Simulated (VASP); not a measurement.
## KBr: elastic constants with PBEsol

Crystal: KBr.

```xyz
2
Lattice="0.0000 3.3000 3.3000 3.3000 0.0000 3.3000 3.3000 3.3000 0.0000" Properties=species:S:1:pos:R:3 pbc="T T T"
Br    3.3000    3.3000    3.3000
K     0.0000    0.0000    0.0000
```

```
Program                   : VASP 6.6.1
Task                      : elastic constants
Functional                : PBEsol
Potentials or basis       : VASP PAW PBE potentials, release 64 (Br, K_sv)
Cutoff                    : 600 eV
k mesh                    : 5 × 5 × 5
Occupations               : fermi-dirac, width 0.05 eV
Spin                      : no spin polarisation
Dipole correction         : no
Ions in elastic constants : relaxed
Further INCAR settings    : ALGO = Normal; EDIFF = 1e-08; NBANDS = 15; IBRION = 6; POTIM = 0.015; NSW = 1; ISIF = 3
```

```yaml
Elastic_constants_C11_C12_C44: 33, 4, 5 GPa
Voigt_bulk_modulus: 14 GPa
Highest_phonon_frequency_at_Γ_LO-TO_splitting_left_out: 107 cm⁻¹
```

Phonon frequencies in cm⁻¹ (negative: imaginary):
| q point | frequencies |
| --- | --- |
| (0.000, 0.000, 0.000) | 0 0 0 107 107 107 |

Elastic tensor in Voigt notation (GPa, in the Cartesian axes of the cell as first typed):
```
33  4  4  0  0  0
 4 33  4  0  0  0
 4  4 33  0  0  0
 0  0  0  5  0  0
 0  0  0  0  5  0
 0  0  0  0  0  5
```

Clamped-ion elastic tensor (GPa):
```
33  4  4  0  0  0
 4 33  4  0  0  0
 4  4 33  0  0  0
 0  0  0  5  0  0
 0  0  0  0  5  0
 0  0  0  0  0  5
```

It took 7.5 min on 1 thread of Intel(R) Xeon(R) Platinum 8259CL CPU @ 2.50GHz (Skylake/Cascade Lake), with other jobs on the host, peak memory 0.3 GiB.

Pressure term: the cell is under a tension of 0.28 GPa (a pressure of −0.28 GPa), the mean of the first three numbers on OUTCAR's first "in kB" line. By convention, VASP's IBRION = 6 tables give the curvature of the energy in logarithmic strain, while the moduli and stability follow from the slopes of stress against strain. In a stressed cell the two differ by the pressure in the nine constants of the upper-left block (C11, C12, …, C33). So 0.28 GPa was taken from those nine, and the others, such as C44, are unchanged.

Caveat: the PAW data sets were made with another functional, which shifts forces and pressure a little.
